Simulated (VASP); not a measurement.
Ho2O: relaxation of cell and atoms with PBE

The system is Ho2O.

```
Ho O
1.0
    -2.35691    2.35691    5.27329
     2.35691   -2.35691    5.27329
     2.35691    2.35691   -5.27329
Ho O
4 2
Direct
  0.01448 0.51448 0.50000
  0.48552 0.98552 0.50000
  0.26448 0.26448 0.00000
  0.73552 0.73552 0.00000
  0.25000 0.75000 0.50000
  0.50000 0.50000 0.00000
```

The cell was generated, and may not be a known phase.

```json
{
  "Program": "VASP 6.6.1",
  "Task": "relaxation of cell and atoms",
  "Functional": "PBE",
  "Potentials or basis": "VASP PAW PBE potentials, release 64 (Ho_3, O), 4f in core",
  "Cutoff": "600 eV",
  "k mesh": "10 × 10 × 10",
  "Occupations": "gaussian, width 0.1 eV",
  "Spin": "no spin polarisation",
  "Dipole correction": "no",
  "Further INCAR settings": "ALGO = Normal; EDIFF = 1e-07; IBRION = 2; EDIFFG = -0.01; NSW = 100; ISIF = 3"
}
```

The relaxed volume is 19.67 Å³/atom. The relaxed cell is a = 6.242 Å, b = 6.242 Å, c = 6.242 Å, α = 135.44°, β = 135.44°, γ = 64.84°, the space group after relaxing (to 0.1 Å) is I4_1/amd (No. 141) and the energy gained by relaxing is 0.4 meV/atom. The ionic steps are 5, the pressure after relaxing is 0.0 GPa and the largest force after relaxing is 0.004 eV/Å. The band gap on the k mesh is zero (bands 24 and 25 overlap by 1.42 eV).

Forces on the atoms (eV/Å):
```
Ho   0.000  0.000  0.004
Ho   0.000  0.000 -0.004
Ho   0.000  0.000  0.004
Ho   0.000  0.000 -0.004
O    0.000  0.000  0.000
O    0.000  0.000  0.000
```

The path:
| step | energy change (eV) | largest force (eV/Å) | pressure (GPa) | volume (Å³) |
| --- | --- | --- | --- | --- |
| 1 | 0.0000 | 0.0230 | 0.67 | 117.17 |
| 2 | -0.0016 | 0.0263 | -0.43 | 118.57 |
| 3 | -0.0022 | 0.0246 | -0.06 | 118.09 |
| 4 | -0.0025 | 0.0128 | -0.03 | 118.03 |
| 5 | -0.0025 | 0.0039 | 0.01 | 118.00 |

Final structure:
```yaml
crystal:
  lattice:
    - [-2.36618, 2.36618, 5.26879]
    - [2.36618, -2.36618, 5.26879]
    - [2.36618, 2.36618, -5.26879]
  atoms:
    - { symbol: Ho, position: [0.01474, 0.51474, 0.50000] }
    - { symbol: Ho, position: [0.48526, 0.98526, 0.50000] }
    - { symbol: Ho, position: [0.26474, 0.26474, 0.00000] }
    - { symbol: Ho, position: [0.73526, 0.73526, 0.00000] }
    - { symbol: O, position: [0.25000, 0.75000, 0.50000] }
    - { symbol: O, position: [0.50000, 0.50000, 0.00000] }
```

Levels at points of the mesh, in eV from the Fermi level:
| k point | band 21 | band 22 | band 23 | band 24 | band 25 | band 26 | band 27 | band 28 |
| --- | --- | --- | --- | --- | --- | --- | --- | --- |
| (0.00, 0.00, 0.00) | -4.05 | -1.42 | -1.27 | 0.47 | 0.47 | 1.08 | 1.08 | 1.14 |
| (0.50, 0.00, 0.00) | -1.67 | -1.31 | -0.50 | -0.07 | -0.01 | 0.79 | 1.32 | 1.73 |
| (0.50, 0.50, 0.00) | -0.85 | -0.85 | -0.43 | -0.43 | 0.96 | 0.96 | 1.35 | 1.35 |
| (0.50, 0.50, 0.50) | -2.59 | -2.59 | -1.40 | -1.40 | -0.31 | -0.31 | 2.17 | 2.17 |

It took 19 min on 1 thread of Intel(R) Xeon(R) 6975P-C (Granite Rapids), on a shared host, peak memory 0.59 GiB.

Caveat: spin-orbit coupling is left out, which moves the levels of the heavy elements; the 4f electrons are frozen in the core, so they carry no moment and show no levels; the run has no spin polarisation. Spin polarisation is off, so any magnetic state and its effect on volume and gap are missing.
